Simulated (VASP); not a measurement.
Crystal: CmTe2.

```
CELL_PARAMETERS angstrom
4.75138 0.00000 0.00000
-2.37569 4.11481 0.00000
0.00000 0.00000 7.66496
ATOMIC_POSITIONS crystal
Cm 0.00000 0.00000 0.00000
Te 0.33333 0.66667 0.25200
Te 0.66667 0.33333 0.74800
```

Base run:

```yaml
Program: VASP 6.6.1
Functional: PBE
Potentials_or_basis: VASP PAW PBE potentials, release 64 (Cm, Te)
Cutoff: 500 eV
k_mesh: 6 × 6 × 4
Occupations: gaussian, width 0.05 eV
Spin: collinear spin
Starting_moments: "[6.0, 0.0, 0.0] μB"
Hubbard_terms: Cm f U = 4.0 eV
```

Its results: pressure -5.2 GPa; net moment -0.69 μB per cell; site moments Cm -0.98; Te +0.09 μB; largest force 1.104 eV/Å.

Q: The run is repeated on the same cell with these changes: k mesh from 6 × 6 × 4 to 4 × 4 × 2. What comes out?

A: Pressure -5.0 GPa; net moment -1.28 μB per cell; site moments Cm -1.01; Te -0.06 μB; largest force 1.041 eV/Å.

Caveats: some runs use coarse meshes; the magnetic or orbital state may not be the lowest; this functional lacks dispersion, which binds layers or chains, so the pressure and a relaxed spacing across them are unreliable; the U is typed as a test and isn't derived for this compound; forces of over 1 eV/Å act on the atoms, so gaps and moduli don't describe the material at rest; the cell stands under tension (at least some runs).

Timing: of two timed runs behind this (PBE+U single point; inputs of 3 atoms), the shorter took 7.2 min of wall time and the longer 30 min, on one MPI rank of Intel Xeon 8259CL. Launch command: `mpirun -np 1 vasp_std > vasp.out`. The hosts were shared with other jobs.
